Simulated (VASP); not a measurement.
# Pt: single point with PBE+D3(BJ)

Crystal: Pt.

```xyz
1
Lattice="0.0000 1.9646 1.9646 1.9646 0.0000 1.9646 1.9646 1.9646 0.0000" Properties=species:S:1:pos:R:3 pbc="T T T"
Pt    0.0000    0.0000    0.0000
```

* Program: VASP 6.6.1
* Task: single point
* Functional: PBE
* Dispersion: D3(BJ)
* Potentials or basis: VASP PAW PBE potentials, release 64 (Pt)
* Cutoff: 500 eV
* k mesh: 12 × 12 × 12
* Occupations: methfessel-paxton, width 0.1 eV
* Spin: no spin polarisation
* Dipole correction: no
* Further INCAR settings: ALGO = Normal; EDIFF = 1e-06; NBANDS = 11

```
Pressure                   : -0.5 GPa
Band gap on the k mesh     : zero (bands 5 and 6 overlap by 2.21 eV)
Dispersion energy per atom : -0.775 eV
```

Levels at points of the mesh, in eV from the Fermi level:
| k point | band 2 | band 3 | band 4 | band 5 | band 6 | band 7 | band 8 | band 9 |
| --- | --- | --- | --- | --- | --- | --- | --- | --- |
| (0.00, 0.00, 0.00) | -3.77 | -3.77 | -3.77 | -1.63 | -1.63 | 14.63 | 19.57 | 19.57 |
| (0.50, 0.00, 0.00) | -3.83 | -3.83 | -0.47 | 0.03 | 0.03 | 5.79 | 14.20 | 18.92 |
| (0.50, 0.50, 0.00) | -6.58 | -0.01 | 0.48 | 0.48 | 1.77 | 8.81 | 11.36 | 11.36 |

It took 7.1 s on 1 thread of Intel Xeon 8481C, on a shared host, peak memory 0.14 GiB.

Caveat: spin-orbit coupling is left out, which moves the levels of the heavy elements.
